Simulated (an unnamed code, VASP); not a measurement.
In2P3 in VASP and in the unnamed code

The input INCAR:

```
PREC = Accurate ; ENCUT = 600
EDIFF = 1E-7 ; ISMEAR = 0
SIGMA = 0.1 ; LREAL = False
LASPH = True ; NELM = 60
ALGO = Normal ; ISIF = 3
LWAVE = False ; LCHARG = False
GGA = PE ; IBRION = 2
NSW = 90 ; EDIFFG = -0.04
```

The input KPOINTS:

```
regular mesh
0
Gamma
  6 6 6
```

Contents of POSCAR:

```
In2P3
1.0
    2.5990359899      1.5005541284     10.4118668538
   -2.5990359899      1.5005541284     10.4118668538
    0.0000000000     -3.0011082568     10.4118668538
In P
4 6
Direct
    0.3495052571      0.3495052571      0.3495052571
    0.1504947429      0.1504947429      0.1504947429
    0.6504947429      0.6504947429      0.6504947429
    0.8495052571      0.8495052571      0.8495052571
    0.4950801153      0.0049198847      0.2500000000
    0.2500000000      0.4950801153      0.0049198847
    0.0049198847      0.2500000000      0.4950801153
    0.5049198847      0.9950801153      0.7500000000
    0.7500000000      0.5049198847      0.9950801153
    0.9950801153      0.7500000000      0.5049198847
```

Input for the unnamed code:

```yaml
crystal:
  lattice:
    - [2.5990359899, 1.5005541284, 10.4118668538]
    - [-2.5990359899, 1.5005541284, 10.4118668538]
    - [0.0, -3.0011082568, 10.4118668538]
  atoms:
    - { symbol: In, position: [0.3495052571, 0.3495052571, 0.3495052571] }
    - { symbol: In, position: [0.1504947429, 0.1504947429, 0.1504947429] }
    - { symbol: In, position: [0.6504947429, 0.6504947429, 0.6504947429] }
    - { symbol: In, position: [0.8495052571, 0.8495052571, 0.8495052571] }
    - { symbol: P, position: [0.4950801153, 0.0049198847, 0.25] }
    - { symbol: P, position: [0.25, 0.4950801153, 0.0049198847] }
    - { symbol: P, position: [0.0049198847, 0.25, 0.4950801153] }
    - { symbol: P, position: [0.5049198847, 0.9950801153, 0.75] }
    - { symbol: P, position: [0.75, 0.5049198847, 0.9950801153] }
    - { symbol: P, position: [0.9950801153, 0.75, 0.5049198847] }
basis:
  ecutwfc: 420
kpoints:
  mp_grid: { grid: [6, 6, 6] }
hamiltonian:
  xc: pbe
scf:
  occupations: { method: gaussian, width: 0.1 }
  lower_state_search: "off"
output:
  forces: true
  stress: true
  eigenvalues: true
relax:
  adjacent_minimum: "off"
  f_tol: 0.04
  max_steps: 70
  cell: { stress_tol: 0.4 }
```

Alike in both runs: task relaxation of cell and atoms; functional PBE; k mesh 6 × 6 × 6; occupations gaussian, width 0.1 eV; no spin polarisation.

|  | VASP | unnamed code |
| --- | --- | --- |
| version | VASP 6.6.1 | unnamed code |
| potentials or method | VASP PAW PBE potentials, release 64 (In_d, P) | scalar-relativistic, plane waves, PAW |
| plane-wave cutoff (eV) | 600 | 420 |
| valence electrons in the cell | 82 | 82 |

```csv
,VASP,unnamed code,unnamed code less VASP
"gap on the k mesh at the Fermi level, each at its own relaxed structure (eV)",none,none,-
relaxed volume (Å³/atom),24.99,25.07,+0.085
relaxed length of the cell vector where the two differ most in proportion (Å),10.984,10.950,-0.0339
```

A gap of «none» marks a metal or a gap that the smearing closes.

Run times:

- unnamed code: 60 s of wall time on 1 thread of an Intel Xeon 6975P-C (Granite Rapids), started by `dft run input.yaml --threads 1 --pin off --max-ram 2560MiB --backend cpu --events-out ev --progress --plain --runs-dir out`.

Each run was timed once on a shared host, so it is rough. The unnamed code's time covers its whole relaxation, of 4 steps. The unnamed code was a development build. These times show the scale of the cost.
